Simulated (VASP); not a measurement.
Input of a VASP 6.6.1 run:

File INCAR:

```
SYSTEM = TiS2
PREC = Accurate
ENCUT = 400
EDIFF = 1E-6
ISMEAR = 0
SIGMA = 0.04
LREAL = .FALSE.
LASPH = .TRUE.
NELM = 120
ALGO = Normal
ISIF = 2
LWAVE = .FALSE.
LCHARG = .FALSE.
LDIPOL = .TRUE.
IDIPOL = 3
DIPOL = 0.5 0.5 0.631
GGA = PS
NBANDS = 19
GGA_COMPAT = .FALSE.
NELMDL = -8
```

File KPOINTS:

```
regular mesh
0
G
  12 12 1
  0 0 0
```

Contents of POSCAR:

```
TiS2
1.0
    3.3554762505      0.0000000000      0.0000000000
   -1.6777381253      2.9059276747      0.0000000000
    0.0000000000      0.0000000000     24.4200000000
S Ti
2 1
Direct
    0.0000000000      0.0000000000      0.5725554167
    0.6666666667      0.3333333333      0.6895718531
    0.3333333333      0.6666666667      0.6310393320
```

Potentials or basis: VASP PAW PBE potentials, release 64 (S, Ti_sv).

The run is started by

```bash
$ cat potpaw_PBE.64/S/POTCAR potpaw_PBE.64/Ti_sv/POTCAR > POTCAR
$ mpirun -np 1 vasp_std > vasp.out
```

(1) Estimate the band gap on the k mesh.

(2) Estimate the largest force.

Answers

(1) zero (bands 12 and 13 overlap by 0.16 eV).

(2) 0.075 eV/Å.

Caveat: the PAW data sets were made with another functional, which shifts forces and pressure a little.

Time and hardware: the PBEsol single point behind this (3 atoms in its input) took 2.8 min of wall time on one MPI rank of Intel Xeon 8259CL. The host was shared with other jobs, which can slow a run.
